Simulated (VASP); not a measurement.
Input of a VASP 6.6.1 run:

The input INCAR:

```
  ALGO = Normal
  EDIFF = 1E-7
  EDIFFG = -0.03
  ENCUT = 520
  GGA = PE
  GGA_COMPAT = F
  IBRION = 2
  ISIF = 2
  ISMEAR = 0
  ISYM = 0
  LASPH = T
  LCHARG = F
  LREAL = F
  LWAVE = F
  NELM = 120
  NELMIN = 4
  NSW = 100
  PREC = Accurate
  SIGMA = 0.01
```

The input KPOINTS:

```
Automatic mesh
0
Gamma
  1 1 2
  0.25 0.25 0.25
```

Contents of POSCAR:

```
SiO2
1.0
   -2.5104095500      4.3481568900      5.5092742700
    5.0208191100      0.0000000000      5.5092742700
    2.5104095550      4.3481568950      0.0000000000
Si O
6 12
Direct
    0.4049040100      0.9284293300      0.0715706700
    0.9049040100      0.4284293300      0.5715706700
    0.0000000000      0.0000000000      0.5235253200
    0.5000000000      0.5000000000      0.0235253200
    0.0950959900      0.5715706700      0.9049040100
    0.5950959900      0.0715706700      0.4049040100
    0.0622037900      0.4766466900      0.6819334300
    0.5622037900      0.9766466900      0.1819334300
    0.0640232900      0.8081605200      0.7773965900
    0.5640232900      0.3081605200      0.2773965900
    0.1820486300      0.0234685100      0.2323942700
    0.6820486300      0.5234685100      0.7323942700
    0.3179513700      0.4765314900      0.9379114100
    0.8179513700      0.9765314900      0.4379114100
    0.4359767100      0.6918394800      0.1495804000
    0.9359767100      0.1918394800      0.6495804000
    0.4377962100      0.0233533100      0.7207839100
    0.9377962100      0.5233533100      0.2207839100
```

Potentials or basis: VASP PAW PBE potentials, release 64 (Si, O).

Run with:

```console
$ cat potpaw_PBE.64/Si/POTCAR potpaw_PBE.64/O/POTCAR > POTCAR
$ mpirun -np 1 vasp_std > vasp.out
```

(1) What does it give for the band gap on the k mesh?

Results:

(1) 6.19 eV.

Caveat: the relaxation stopped at its first step, so nothing moved; a shifted mesh leaves out Γ, where band edges can lie.

Run time: the PBE relaxation behind this (18 atoms in its input) took 77 s on one MPI rank of virtual AMD Turin. The host was shared with other jobs, which can slow a run.
